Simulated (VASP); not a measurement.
Crystal: YAl2N3.

```
Y Al N
1.0
     2.28455   -4.91165    0.00000
     2.28455    4.91165    0.00000
     0.00000    0.00000    3.58550
Y Al N
1 2 3
Direct
  0.00000 0.00000 0.00000
  0.65950 0.34050 0.50000
  0.34050 0.65950 0.50000
  0.50000 0.50000 0.00000
  0.85690 0.14310 0.50000
  0.14310 0.85690 0.50000
```

The cell was generated, and may not be a known phase.

| Item | Value |
| --- | --- |
| Program | VASP 6.6.1 |
| Task | relaxation of cell and atoms |
| Functional | PBE |
| Potentials or basis | VASP PAW PBE potentials, release 64 (Y_sv, Al, N) |
| Cutoff | 600 eV |
| k mesh | 3 × 3 × 3 |
| Occupations | gaussian, width 0.15 eV |
| Spin | no spin polarisation |

At the start: pressure -9.2 GPa; volume 13.41 Å³/atom.

Where does the relaxation end?

Over 11 steps the energy falls by 149.9 meV/atom and the volume is 12.23 Å³/atom (-8.8 %); space group Cmmm (No. 65, to 0.1 Å) before and after.

The path:
```tsv
step	energy change (eV)	largest force (eV/Å)	pressure (GPa)	volume (Å³)
1	0.0000	3.5014	-9.20	80.46
2	-0.3696	3.6101	11.05	71.79
3	-0.6359	1.8417	1.05	74.88
4	-0.8549	0.2227	-0.61	74.05
5	-0.8549	0.2047	-0.61	74.06
6	-0.8925	0.1031	0.23	73.45
7	-0.8966	0.2202	0.60	73.22
8	-0.8967	0.2404	0.61	73.18
9	-0.8965	0.2205	-0.76	73.59
10	-0.8993	0.0826	-0.08	73.39
11	-0.8997	0.0186	0.06	73.37
```

Final structure:
```
Y Al N
1.0
     2.25984   -4.76983    0.00000
     2.25984    4.76983    0.00000
     0.00000    0.00000    3.40321
Y Al N
1 2 3
Direct
  0.00000 0.00000 0.00000
  0.64855 0.35145 0.50000
  0.35145 0.64855 0.50000
  0.50000 0.50000 0.00000
  0.83890 0.16110 0.50000
  0.16110 0.83890 0.50000
```

Caveat: the k points lie up to 0.62 Å⁻¹ apart in the final cell.

Run time: the PBE cell relaxation behind this (6 atoms in its input) took 3.8 min on one MPI rank of Intel Xeon 8481C. The command was `mpirun -np 1 vasp_std > vasp.out`. The host was shared, so the time is rough.
